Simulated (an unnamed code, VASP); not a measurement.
## One calculation of Si2Mo, two programs

Contents of INCAR:

```
  PREC = Accurate
  ENCUT = 520
  EDIFF = 1E-7
  ISMEAR = 0
  SIGMA = 0.15
  LREAL = False
  LASPH = True
  NELM = 60
  ALGO = Fast
  ISIF = 2
  LWAVE = False
  LCHARG = True
  GGA = PE
  LELF = True
  LVHAR = True
  NBANDS = 56
```

File KPOINTS:

```
regular mesh
0
Gamma
  14 14 3
```

The input POSCAR:

```
Si2Mo
1.0
   -3.2168473663      0.0000000000      0.0000000000
    0.0000000000     -3.2168473663      0.0000000000
    0.0000000000      0.0000000000     15.5960400265
Si Mo
8 4
Direct
    0.5000000000      0.5000000000      0.2108077677
    1.0000000000      1.0000000000      0.9680211373
    0.5000000000      0.5000000000      0.7156166808
    1.0000000000      1.0000000000      0.4632122243
    0.5000000000      0.5000000000      0.3772946159
    1.0000000000      1.0000000000      0.1248901594
    0.5000000000      0.5000000000      0.8821035290
    1.0000000000      1.0000000000      0.6296990724
    0.0000000000      0.0000000000      0.2940511918
    0.5000000000      0.5000000000      0.0416467353
    0.0000000000      0.0000000000      0.7988601049
    0.5000000000      0.5000000000      0.5464556483
```

Input for the unnamed code:

```yaml
crystal:
  lattice:
    - [-3.2168473663, 0.0, 0.0]
    - [0.0, -3.2168473663, 0.0]
    - [0.0, 0.0, 15.5960400265]
  atoms:
    - { symbol: Si, position: [0.5, 0.5, 0.2108077677] }
    - { symbol: Si, position: [1.0, 1.0, 0.9680211373] }
    - { symbol: Si, position: [0.5, 0.5, 0.7156166808] }
    - { symbol: Si, position: [1.0, 1.0, 0.4632122243] }
    - { symbol: Si, position: [0.5, 0.5, 0.3772946159] }
    - { symbol: Si, position: [1.0, 1.0, 0.1248901594] }
    - { symbol: Si, position: [0.5, 0.5, 0.882103529] }
    - { symbol: Si, position: [1.0, 1.0, 0.6296990724] }
    - { symbol: Mo, position: [0.0, 0.0, 0.2940511918] }
    - { symbol: Mo, position: [0.5, 0.5, 0.0416467353] }
    - { symbol: Mo, position: [0.0, 0.0, 0.7988601049] }
    - { symbol: Mo, position: [0.5, 0.5, 0.5464556483] }
basis:
  ecutwfc: 420
kpoints:
  mp_grid: { grid: [14, 14, 3] }
hamiltonian:
  xc: pbe
scf:
  occupations: { method: gaussian, width: 0.15 }
output:
  forces: true
  stress: true
  eigenvalues: true
```

Alike in both runs: task single point; functional PBE; k mesh 14 × 14 × 3; occupations gaussian, width 0.15 eV; no spin polarisation.

```csv
,VASP,unnamed code
version,VASP 6.6.1,unnamed code
potentials or method,"VASP PAW PBE potentials, release 64 (Si, Mo_sv)","scalar-relativistic, plane waves, PAW"
plane-wave cutoff (eV),520,420
valence electrons in the cell,88,88
```

```tsv
	VASP	unnamed code	unnamed code less VASP
gap on the k mesh at the Fermi level (eV)	none	none	-
pressure (GPa)	2.9	2.7	-0.16
traceless stress, the component that is largest in VASP (GPa)	3.10	3.13	+0.023
rms of the force components (eV/Å)	0.466	0.466	-0.0002
```

Atom by atom the forces differ by 0.002 eV/Å (rms over components). A gap of «none» marks a metal or a gap that the smearing closes. The functional is the same, so the differences come from potentials, cutoffs and numerics.

Cost of the runs:

- unnamed code: 25 s of wall time on 2 threads of a virtual AMD Turin (Zen 5), started by `dft run input.yaml --threads 2 --pin off --max-ram 5120MiB --backend cpu --events-out ev --progress --plain --runs-dir out`.

Each time is that of a single run on a host shared with other jobs, which can slow it. A run may also have computed things that aren't shown. The unnamed code was a development build.
